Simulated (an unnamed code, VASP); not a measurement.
# YN: VASP beside the unnamed code

File INCAR:

```
PREC     = Accurate       # precision mode
ENCUT    = 600            # plane-wave cutoff, eV
EDIFF    = 1E-6           # SCF threshold, eV
ISMEAR   = -1             # smearing method
SIGMA    = 0.05           # smearing width, eV
LREAL    = F              # projectors in reciprocal space
LASPH    = T              # aspherical terms in the spheres
NELM     = 120            # most SCF steps
ALGO     = Normal         # electronic algorithm
ISIF     = 2              # what is computed and relaxed
LWAVE    = F              # write WAVECAR
LCHARG   = F              # write CHGCAR
GGA      = B5             # functional
ALDAX    = 1.0          
AGGAX    = 1.0          
AGGAC    = 1.0          
ALDAC    = 0.0          
NBANDS   = 15             # bands
GGA_COMPAT= F
```

Contents of KPOINTS:

```
Automatic mesh
0
Gamma
  9 9 9
```

Contents of POSCAR:

```
YN
1.0
    0.0000000000      2.6479930000      2.6479930000
    2.6479930000      0.0000000000      2.6479930000
    2.6479930000      2.6479930000      0.0000000000
Y N
1 1
Direct
    0.0000000000      0.0000000000      0.0000000000
    0.2500000000      0.2500000000      0.2500000000
```

Contents of input.yaml:

```yaml
crystal:
  lattice:
    - [0.0, 2.647993, 2.647993]
    - [2.647993, 0.0, 2.647993]
    - [2.647993, 2.647993, 0.0]
  atoms:
    - { symbol: "Y", position: [0.0, 0.0, 0.0] }
    - { symbol: "N", position: [0.25, 0.25, 0.25] }
hamiltonian:
  xc: blyp
  pseudopotentials: { kind: paw }
kpoints:
  mp_grid: { grid: [9, 9, 9] }
  band_path:
    path:
      - [[0.0, 0.0, 0.0], [0.5, 0.0, 0.5], [0.5, 0.25, 0.75], [0.375, 0.375, 0.75], [0.0, 0.0, 0.0], [0.5, 0.5, 0.5], [0.625, 0.25, 0.625], [0.5, 0.25, 0.75], [0.5, 0.5, 0.5], [0.375, 0.375, 0.75]]
      - [[0.625, 0.25, 0.625], [0.5, 0.0, 0.5]]
    npoints: 14
scf:
  occupations: { method: fermi_dirac, width: 0.05 }
  n_extra_bands: 6
output:
  forces: true
  stress: true
  eigenvalues: true
  fatbands: false
```

Alike in both runs: functional BLYP; k mesh 9 × 9 × 9; occupations fermi-dirac, width 0.05 eV; no spin polarisation.

```csv
,VASP,unnamed code
version,VASP 6.6.1,unnamed code
potentials or method,"VASP PAW PBE potentials, release 64 (Y_sv, N)",unnamed-code PAW
plane-wave cutoff (eV),600,420
valence electrons in the cell,16,16
task,single point,band structure
```

```csv
,VASP,unnamed code,unnamed code less VASP
gap on the k mesh at the Fermi level (eV),2.31,2.32,+0.002
least direct gap on the mesh (eV),2.44,2.44,+0.006
pressure (GPa),2.1,2.2,+0.09
```

VASP's potentials were made for PBE, not for BLYP.

Noted on the unnamed code's run: the k mesh misses the band edges, so the gap on the mesh is wider than the one along the path.

How long it took:

- unnamed code: 2.5 s of wall time on 2 threads of an Arm Neoverse V2, started by `dft run input.yaml --threads 2 --pin off --max-ram 5632MiB --backend cpu --events-out ev --progress --plain --runs-dir out`.

Each run was timed once on a host shared with other jobs, which can slow it. A run may also have computed things that aren't shown. The unnamed code was a development build. These times show the scale of the cost.
